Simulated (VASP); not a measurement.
Runs of VASP 6.6.1 on AlC3. The structure is that of space group Pm-3m (No. 221), or close to it. The cells are those of the table. 

```tsv
task	level	cell	gap on the mesh (eV)	pressure (GPa)	relaxed volume (Å³/atom)
relaxation of cell and atoms	revPBE+D3(BJ)	relaxed from a = 3.208 Å, 4 atoms	none	0.0	7.94
single point	PBEsol	a = 3.179 Å, 4 atoms	none	-0.1	-
single point	PBE+D4	a = 3.240 Å, 4 atoms	none	-0.1	-
single point	revPBE+D3(BJ)	a = 3.170 Å, 4 atoms	none	-0.5	-
relaxation of cell and atoms	PBE+D4	relaxed from a = 3.208 Å, 4 atoms	none	-0.2	(a)
```

Alike in all rows: potentials or basis VASP PAW PBE potentials, release 64 (Al, C); no spin polarisation; k mesh 8 × 8 × 8; cutoff (eV) 600; smearing methfessel-paxton 0.15 eV.

Q: Estimate the missing entries.

A: (a) 8.50.

Caveats: an odd number of electrons without spin polarisation forces a metal; a magnetic or distorted state may lie lower; the PAW data sets were made with another functional, which shifts forces and pressure a little (at least some runs).

A gap of «none» marks levels without a gap at the run's occupations.

Cost: 5 timed runs behind this (inputs of 4 atoms) needed 14 to 31 s of wall time each (median 22 s), on one MPI rank of AMD EPYC (Zen 3) or Intel Xeon 8481C. Of these: PBE+D4 single point, 14 s; PBE+D4 cell relaxation, 31 s. Launch command: `mpirun -np 1 vasp_std > vasp.out`. This isn't a like-for-like benchmark. The hosts were shared with other jobs.
